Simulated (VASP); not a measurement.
# BN (P6_3/mmc) in VASP: further runs

The runs below take BN through single point, with PBEsol, LDA.

Program: VASP 6.6.1. These are calculated values, not measurements. Logs are shortened: lines on timing, memory, paths and dates and some standing lists are left out, and cuts for length are marked.

## Step 1: The cell of the first run

The structure is hexagonal, space group P6_3/mmc (No. 194). The conventional cell has a = 2.491 Å, b = 2.491 Å, c = 4.001 Å, α = 90.00°, β = 90.00°, γ = 120.00°. B (site symmetry -3m) has 6 N at 1.75 Å and 2 B at 2.00 Å within 2.3 Å. Within 2.3 Å of N (site symmetry -6m2) lie 6 B at 1.75 Å.

## Step 2: Single point, PBEsol

Contents of INCAR:

```
PREC     = Accurate       # precision mode
ENCUT    = 600            # plane-wave cutoff, eV
EDIFF    = 1E-6           # SCF threshold, eV
ISMEAR   = 0              # smearing method
SIGMA    = 0.01           # smearing width, eV
LREAL    = F              # projectors in reciprocal space
LASPH    = T              # aspherical terms in the spheres
NELM     = 120            # most SCF steps
ALGO     = Normal         # electronic algorithm
ISIF     = 2              # what is computed and relaxed
LWAVE    = F              # write WAVECAR
LCHARG   = F              # write CHGCAR
GGA      = PS             # functional
NBANDS   = 16             # bands
GGA_COMPAT= F
```

Contents of KPOINTS:

```
Automatic mesh
0
Gamma
  6 6 2
```

Contents of POSCAR:

```
BN
1.0
    2.4913353474      0.0000000000      0.0000000000
   -1.2456676737      2.1575597002      0.0000000000
    0.0000000000      0.0000000000      4.0010591824
B N
2 2
Direct
    0.0000000000      0.0000000000      0.0000000000
    0.0000000000      0.0000000000      0.5000000000
    0.3333333333      0.6666666667      0.2500000000
    0.6666666667      0.3333333333      0.7500000000
```

Potentials or basis: VASP PAW PBE potentials, release 64 (B, N).

The run is started by

```console
$ cat potpaw_PBE.64/B/POTCAR potpaw_PBE.64/N/POTCAR > POTCAR
$ mpirun -np 1 vasp_std > vasp.out
```

OUTCAR:

```text
PREC = Accurate
   ENCUT = 600
   EDIFF = 1E-6
   ISMEAR = 0
   LREAL = F
   LASPH = T
   NELM = 120
   ISIF = 2
   GGA = PS

 ion  position               nearest neighbor table
   1  0.000  0.000  0.000-   3 1.75   4 1.75   4 1.75   3 1.75   4 1.75   3 1.75   2 2.00   2 2.00

   2  0.000  0.000  0.500-   3 1.75   4 1.75   4 1.75   3 1.75   4 1.75   3 1.75   1 2.00   1 2.00

   3  0.333  0.667  0.250-   1 1.75   2 1.75   1 1.75   2 1.75   1 1.75   2 1.75
   4  0.667  0.333  0.750-   1 1.75   2 1.75   1 1.75   2 1.75   1 1.75   2 1.75

  LATTYP: Found a hexagonal cell.
 ALAT       =     2.4913353474
 C/A-ratio  =     1.6059898105

  Lattice vectors:

 A1 = (   2.4913353474,   0.0000000000,   0.0000000000)
 A2 = (  -1.2456676737,   2.1575597002,   0.0000000000)
 A3 = (   0.0000000000,   0.0000000000,   4.0010591824)

Analysis of symmetry for initial positions (statically):
=====================================================================
 Subroutine PRICEL returns:
 Original cell was already a primitive cell.

 Routine SETGRP: Setting up the symmetry group for a
 hexagonal supercell.

 Subroutine GETGRP returns: Found 24 space group operations
 (whereof 12 operations were pure point group operations)
 out of a pool of 24 trial point group operations.

The static configuration has the point symmetry D_3d.
 The point group associated with its full space group is D_6h.

Analysis of symmetry for dynamics (positions and initial velocities):
=====================================================================
 Subroutine PRICEL returns:
 Original cell was already a primitive cell.

 Routine SETGRP: Setting up the symmetry group for a
 hexagonal supercell.

 Subroutine GETGRP returns: Found 24 space group operations
 (whereof 12 operations were pure point group operations)
 out of a pool of 24 trial point group operations.

The dynamic configuration has the point symmetry D_3d.
 The point group associated with its full space group is D_6h.

 Subroutine INISYM returns: Found 24 space group operations
 (whereof 12 operations are pure point group operations),
 and found     1 'primitive' translations

----------------------------------------------------------------------------------------

                                     Primitive cell

  volume of cell :      21.5065

  direct lattice vectors                    reciprocal lattice vectors
     2.491335347  0.000000000  0.000000000     0.401391166  0.231743298  0.000000000
    -1.245667674  2.157559700  0.000000000     0.000000000  0.463486595  0.000000000
     0.000000000  0.000000000  4.001059182     0.000000000  0.000000000  0.249933819

  length of vectors
     2.491335347  2.491335347  4.001059182     0.463486595  0.463486595  0.249933819

  position of ions in fractional coordinates (direct lattice)
     0.000000000  0.000000000  0.000000000
     0.000000000  0.000000000  0.500000000
     0.333333333  0.666666667  0.250000000
     0.666666667  0.333333333  0.750000000

  ion indices of the primitive-cell ions
   primitive index   ion index
                 1           1
                 2           2
                 3           3
                 4           4

----------------------------------------------------------------------------------------

 KPOINTS: Automatic mesh

Automatic generation of k-mesh.
 Grid dimensions read from file:
 generate k-points for:    6    6    2

 Generating k-lattice:

  Cartesian coordinates                     Fractional coordinates (reciprocal lattice)
     0.066898528  0.038623883  0.000000000     0.166666667  0.000000000  0.000000000
     0.000000000  0.077247766  0.000000000     0.000000000  0.166666667  0.000000000
     0.000000000  0.000000000  0.124966909     0.000000000  0.000000000  0.500000000

  Length of vectors
     0.077247766  0.077247766  0.124966909

  Shift w.r.t. Gamma in fractional coordinates (k-lattice)
     0.000000000  0.000000000  0.000000000

 Subroutine IBZKPT returns following result:
 ===========================================

 Found     14 irreducible k-points:

 Following reciprocal coordinates:
            Coordinates               Weight
  0.000000  0.000000  0.000000      1.000000
  0.166667  0.000000  0.000000      6.000000
  0.333333  0.000000  0.000000      6.000000
  0.500000 -0.000000  0.000000      3.000000
  0.166667  0.166667  0.000000      6.000000
  0.333333  0.166667  0.000000     12.000000
  0.333333  0.333333  0.000000      2.000000
  0.000000  0.000000  0.500000      1.000000
  0.166667  0.000000  0.500000      6.000000
  0.333333  0.000000  0.500000      6.000000
  0.500000 -0.000000  0.500000      3.000000
  0.166667  0.166667  0.500000      6.000000
  0.333333  0.166667  0.500000     12.000000
  0.333333  0.333333  0.500000      2.000000
   k-points           NKPTS =     14   k-points in BZ     NKDIM =     14   number of bands    NBANDS=     16
   number of dos      NEDOS =    301   number of ions     NIONS =      4
   total plane-waves  NPLWV =  12800
   dimension x,y,z NGX =    20 NGY =   20 NGZ =   32
   dimension x,y,z NGXF=    40 NGYF=   40 NGZF=   64
   ions per type =               2   2
   NGX,Y,Z   is equivalent  to a cutoff of  13.35, 13.35, 13.30 a.u.
   NGXF,Y,Z  is equivalent  to a cutoff of  26.69, 26.69, 26.59 a.u.
 SYSTEM =  unknown system
   PREC   = accura    normal or accurate (medium, high low for compatibility)
   ISTART =      0    job   : 0-new  1-cont  2-samecut
   ICHARG =      2    charge: 1-file 2-atom 10-const
   ISPIN  =      1    spin polarized calculation?
   LNONCOLLINEAR =      F non collinear calculations
   LSORBIT =      F    spin-orbit coupling
   LASPH  =      T    aspherical Exc in radial PAW
   ENCUT  =  600.0 eV  44.10 Ry    6.64 a.u.   4.98  4.98  7.99*2*pi/ulx,y,z
   NELM   =    120;   NELMIN=  2; NELMDL= -5     # of ELM steps
   EDIFF  = 0.1E-05   stopping-criterion for ELM
   LREAL  =      F    real-space projection
   EDIFFG = 0.1E-04   stopping-criterion for IOM
   NSW    =      0    number of steps for IOM
   IBRION =     -1    ionic relax: 0-MD 1-quasi-New 2-CG
   NFREE  =      0    steps in history (QN), initial steepest desc. (CG)
   ISIF   =      2    stress and relaxation
   ISYM   =      2    0-nonsym 1-usesym 2-fastsym
   POTIM  = 0.5000    time-step for ionic-motion
   TEBEG  =    0.0;   TEEND  =   0.0 temperature during run
   PSTRESS=    0.0 pullay stress
   NELECT =      16.0000    total number of electrons
   NUPDOWN=      -1.0000    fix difference up-down
   EMIN   =  10.00;   EMAX   =-10.00  energy-range for DOS
   EFERMI =   0.00;   METHOD = LEGACY
   ISMEAR =     0;   SIGMA  =   0.01  broadening in eV -4-tet -1-fermi 0-gaus
   EFERMI_NEDOS =   21; number of points for ismear=-14 and -15
   IALGO  =     38    algorithm
   IMIX   =      4    mixing-type and parameters
     AMIX     =   0.40;   BMIX     =  1.00
     AMIX_MAG =   1.60;   BMIX_MAG =  1.00
  volume/ion in A,a.u.               =       5.38        36.28
  Fermi-wavevector in a.u.,A,eV,Ry     =   1.483400  2.803219 29.939272  2.200474
  Thomas-Fermi vector in A             =   2.597066
   LORBIT       =      0    0 simple, 1 ext, 2 COOP (PROOUT), +10 PAW based schemes
   GGA     = PS    functional components
   LHFCALC =     F    Hartree Fock is set to
   AEXX    =    0.0000 exact exchange contribution
   IVDW    =     0    specifies the selected vdW correction
   LEPSILON=     F    determine dielectric tensor
   LRPA    =     F    only Hartree local field effects (RPA)
 non-spin polarized calculation
 Gauss-broadening in eV      SIGMA  =   0.01
  energy-cutoff  :      600.00
  volume of cell :       21.51
 maximum number of plane-waves:       732
 NGX is ok and might be reduce to    20
   NGX =  9   NGY =  9   NGZ = 15

 number of electron      16.0000000 magnetization

 Free energy of the ion-electron system (eV)
  ---------------------------------------------------
  ext. energy  EPLUGINS =         0.00000000
  ---------------------------------------------------
  free energy    TOTEN  =       -29.85379246 eV

  energy without entropy =      -29.85379246  energy(sigma->0) =      -29.85379246

 E-fermi :  10.2415     XC(G=0): -13.7924

 val. band max:       10.1273574647   @ k =   0.1667   0.0000   0.0000
 cond. band min:      11.6836382450   @ k =   0.3333   0.3333   0.0000
 fundamental gap:      1.5562807804
 Fermi energy:        10.2414639211

 k-point     1 :       0.0000    0.0000    0.0000
  band No.  band energies     occupation
      1     -12.2161      2.00000
      2      -7.0483      2.00000
      3      -2.1533      2.00000
      4       8.6627      2.00000
      5       8.6627      2.00000
      6       9.4408      2.00000
[... 8 lines left out ...]
     15      24.8222      0.00000
     16      25.2673      0.00000

 k-point     2 :       0.1667    0.0000    0.0000
  band No.  band energies     occupation
      1     -11.5330      2.00000
      2      -6.4206      2.00000
      3      -1.5537      2.00000
      4       4.9200      2.00000
      5       6.8058      2.00000
      6       7.7981      2.00000
[... 8 lines left out ...]
     15      23.4967      0.00000
     16      24.7722      0.00000

 k-point     3 :       0.3333    0.0000    0.0000
  band No.  band energies     occupation
      1      -9.5462      2.00000
      2      -4.9100      2.00000
      3       0.1397      2.00000
      4       0.1407      2.00000
      5       3.8298      2.00000
      6       5.0296      2.00000
[... 8 lines left out ...]
     15      23.0932      0.00000
     16      25.6855      0.00000
[... 172 lines left out ...]
 k-point    13 :       0.3333    0.1667    0.5000
  band No.  band energies     occupation
      1      -6.2258      2.00000
      2      -6.2258      2.00000
      3      -0.7340      2.00000
      4      -0.7340      2.00000
      5       3.0709      2.00000
      6       3.0709      2.00000
[... 8 lines left out ...]
     15      24.9600      0.00000
     16      24.9600      0.00000

 k-point    14 :       0.3333    0.3333    0.5000
  band No.  band energies     occupation
      1      -4.9213      2.00000
      2      -4.9213      2.00000
      3      -0.4966      2.00000
      4      -0.4966      2.00000
      5       0.0187      2.00000
      6       0.0187      2.00000
[... 8 lines left out ...]
     15      25.9176      0.00000
     16      25.9176      0.00000

------------------------ aborting loop because EDIFF is reached ----------------------------------------

  FORCE on cell =-STRESS in cart. coord.  units (eV):
  Direction    XX          YY          ZZ          XY          YZ          ZX
  --------------------------------------------------------------------------------------
  -------------------------------------------------------------------------------------
  Total       -0.4768408     -0.4768408      0.2295982      0.0000000      0.0000000      0.0000000
  in kB      -35.5233588    -35.5233588     17.1044502      0.0000000      0.0000000      0.0000000
  external PRESSURE =     -17.9807558 kB  Pullay stress =       0.0000000 kB

 VOLUME and BASIS-vectors are now :
 -----------------------------------------------------------------------------
  energy-cutoff  :      600.00
  volume of cell :       21.51
      direct lattice vectors                 reciprocal lattice vectors
     2.491335347  0.000000000  0.000000000     0.401391166  0.231743298  0.000000000
    -1.245667674  2.157559700  0.000000000     0.000000000  0.463486595  0.000000000
     0.000000000  0.000000000  4.001059182     0.000000000  0.000000000  0.249933819

 POSITION                                       TOTAL-FORCE (eV/Angst)
 -----------------------------------------------------------------------------------
      0.00000      0.00000      0.00000         0.000000     -0.000000      0.000000
      0.00000      0.00000      2.00053         0.000000     -0.000000      0.000000
     -0.00000      1.43837      1.00026         0.000000     -0.000000      0.000000
      1.24567      0.71919      3.00079        -0.000000      0.000000     -0.000000
 -----------------------------------------------------------------------------------
    total drift:                                0.000000     -0.000000      0.000000

  FREE ENERGIE OF THE ION-ELECTRON SYSTEM (eV)
  ---------------------------------------------------
  free  energy   TOTEN  =       -29.8537924589 eV

  energy  without entropy=      -29.8537924589  energy(sigma->0) =      -29.85379246
```

Run time: 11 s. Hardware: 1 thread of Intel Xeon 8259CL, shared host; peak memory 0.13 GiB.

Results:

```yaml
Free_energy: -29.8538 eV
Pressure: -1.8 GPa
Band_gap_on_the_k_mesh: 1.56 eV, indirect (least direct gap 5.52 eV)
```

Levels at points of the mesh, in eV from the valence-band top:
```
           k point  band 6  band 7  band 8  band 9  band 10  band 11
(0.00, 0.00, 0.00)   -0.69   -0.69   -0.19    5.80     8.23     8.31
(0.50, 0.00, 0.00)   -5.75   -4.39   -0.59    5.33     5.57     5.88
(0.00, 0.00, 0.50)   -0.96   -0.96   -0.96    7.08     7.08     7.73
(0.50, 0.00, 0.50)   -3.93   -3.29   -3.29    4.75     4.75     7.49
```

Caveat: the k points lie up to 0.79 Å⁻¹ apart; the PAW data sets were made with another functional, which shifts forces and pressure a little.

(Part 1 of 2 ends here.)
